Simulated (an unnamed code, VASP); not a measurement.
## SnTe: VASP beside the unnamed code

File POSCAR:

```
SnTe
1.0
    0.0000000000      3.2212236489      3.2212236489
    3.2212236489      0.0000000000      3.2212236489
    3.2212236489      3.2212236489      0.0000000000
Sn Te
1 1
Direct
    0.0000000000      0.0000000000      0.0000000000
    0.5000000000      0.5000000000      0.5000000000
```

Contents of INCAR.step1:

```
SYSTEM = SnTe
ALGO = Normal ; EDIFF = 1E-4
ENCUT = 520 ; GGA = PE
GGA_COMPAT = .FALSE. ; ISMEAR = -1
LASPH = .TRUE. ; LCHARG = .FALSE.
LREAL = .FALSE. ; LSORBIT = .TRUE.
LWAVE = .TRUE. ; MAGMOM = 0 0 0 0 0 0
NBANDS = 32 ; NELM = 150
PREC = Accurate ; SIGMA = 0.02
```

File INCAR.step2:

```
SYSTEM = SnTe
ALGO = Normal ; EDIFF = 1E-7
ENCUT = 520 ; GGA_COMPAT = .FALSE.
ISIF = 2 ; ISMEAR = -1
ISTART = 1 ; LASPH = .TRUE.
LCHARG = .FALSE. ; LMIXTAU = .TRUE.
LORBIT = 11 ; LORBMOM = .TRUE.
LREAL = .FALSE. ; LSORBIT = .TRUE.
LWAVE = .FALSE. ; MAGMOM = 0 0 0 0 0 0
METAGGA = R2SCAN ; NBANDS = 32
NELM = 150 ; PREC = Accurate
SIGMA = 0.02
```

The input KPOINTS:

```
k-points
0
G
  8 8 8
  0 0 0
```

Input for the unnamed code:

```yaml
crystal:
  lattice:
    - [0.0, 3.2212236489, 3.2212236489]
    - [3.2212236489, 0.0, 3.2212236489]
    - [3.2212236489, 3.2212236489, 0.0]
  atoms:
    - { symbol: Sn, position: [0.0, 0.0, 0.0] }
    - { symbol: Te, position: [0.5, 0.5, 0.5] }
kpoints:
  mp_grid: { grid: [8, 8, 8] }
  band_path:
    path:
      - [0.0, 0.0, 0.0]
      - [0.5, 0.0, 0.5]
      - [0.625, 0.25, 0.625]
      - [0.375, 0.375, 0.75]
      - [0.5, 0.5, 0.5]
      - [0.5, 0.25, 0.75]
      - [0.0, 0.0, 0.5]
    npoints: 1
hamiltonian:
  xc: r2scan
scf:
  occupations: { method: fermi_dirac, width: 0.02 }
  n_extra_bands: 8
magnetization:
  noncollinear: true
  spin_orbit: true
output:
  forces: true
  stress: true
  eigenvalues: true
```

Change from the starting cell: hydrostatic strain +1.0%.

Alike in both runs: task single point; functional r2SCAN; k mesh 8 × 8 × 8; occupations fermi-dirac, width 0.02 eV; non-collinear spin, spin-orbit coupling.

|  | VASP | unnamed code |
| --- | --- | --- |
| version | VASP 6.6.1 | unnamed code |
| potentials or method | VASP PAW PBE potentials, release 64 (Sn_d, Te) | plane waves, PAW |
| plane-wave cutoff (eV) | 520 | 500 |
| valence electrons in the cell | 20 | 30 |

|  | VASP | unnamed code | unnamed code less VASP |
| --- | --- | --- | --- |
| pressure (GPa) | -1.3 | -1.3 | -0.01 |

VASP's potentials were made for PBE, not for r2SCAN. The functional is the same, so the differences come from potentials, cutoffs and numerics. VASP's potentials hold 20 valence electrons a cell and the unnamed code's 30, so a difference there can come from the potentials and not from the codes.

How long it took:

- unnamed code: 31 s of wall time on 1 NVIDIA H100 GPU, with 2 threads of an AMD EPYC 7R13 (Zen 3).

Each run was timed once on a host shared with other jobs, which can slow it. A run may also have computed things that aren't shown. The unnamed code was a development build. These times show the scale of the cost.
